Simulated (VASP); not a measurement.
The system is SiAs5.

```xyz
6
Lattice="5.0774 0.0000 0.0000 -2.5387 4.3971 0.0000 0.0000 0.0000 5.2511" Properties=species:S:1:pos:R:3 pbc="T T T"
Si    0.0000    0.0000    2.6256
As    3.6135    0.0000    0.0000
As   -1.8068    3.1294    0.0000
As    0.7319    1.2677    0.0000
As    0.0000    2.9314    2.6256
As    2.5387    1.4657    2.6256
```

The cell was generated, and may not be a known phase.

```yaml
Program: VASP 6.6.1
Task: relaxation of cell and atoms
Functional: PBE
Potentials_or_basis: VASP PAW PBE potentials, release 64 (Si, As)
Cutoff: 600 eV
k_mesh: 6 × 6 × 4
Occupations: gaussian, width 0.1 eV
Spin: no spin polarisation
```

At the start: pressure 0.4 GPa; volume 19.54 Å³/atom.

Task: Where does the relaxation end?

Result: Over 7 steps the energy falls by 3.7 meV/atom and the volume is 19.23 Å³/atom (-1.6 %); space group P-62m (No. 189, to 0.1 Å) before and after.

The path:
| step | energy change (eV) | largest force (eV/Å) | pressure (GPa) | volume (Å³) |
| --- | --- | --- | --- | --- |
| 1 | 0.0000 | 0.2467 | 0.36 | 117.24 |
| 2 | -0.0097 | 0.1149 | -0.60 | 117.99 |
| 3 | -0.0101 | 0.0792 | -0.85 | 118.19 |
| 4 | -0.0177 | 0.0634 | -0.45 | 116.95 |
| 5 | -0.0207 | 0.0660 | 0.03 | 115.65 |
| 6 | -0.0208 | 0.0689 | 0.15 | 115.34 |
| 7 | -0.0220 | 0.0321 | -0.01 | 115.37 |

Final structure:
```yaml
crystal:
  lattice:
    - [5.09408, 0.00000, 0.00000]
    - [-2.54704, 4.41161, 0.00000]
    - [0.00000, 0.00000, 5.13358]
  atoms:
    - { symbol: Si, position: [0.00000, 0.00000, 0.50000] }
    - { symbol: As, position: [0.70214, 0.00000, 0.00000] }
    - { symbol: As, position: [0.00000, 0.70214, 0.00000] }
    - { symbol: As, position: [0.29786, 0.29786, 0.00000] }
    - { symbol: As, position: [0.33333, 0.66667, 0.50000] }
    - { symbol: As, position: [0.66667, 0.33333, 0.50000] }
```

Caveat: the highest band is partly filled, so the run has too few bands.

Time and hardware: the PBE cell relaxation behind this (6 atoms in its input) took 2.4 min (wall time) on one MPI rank of Intel Xeon 6975P-C (Granite Rapids). The command was `mpirun -np 1 vasp_std > vasp.out`. The host was shared with other jobs, which can slow a run.
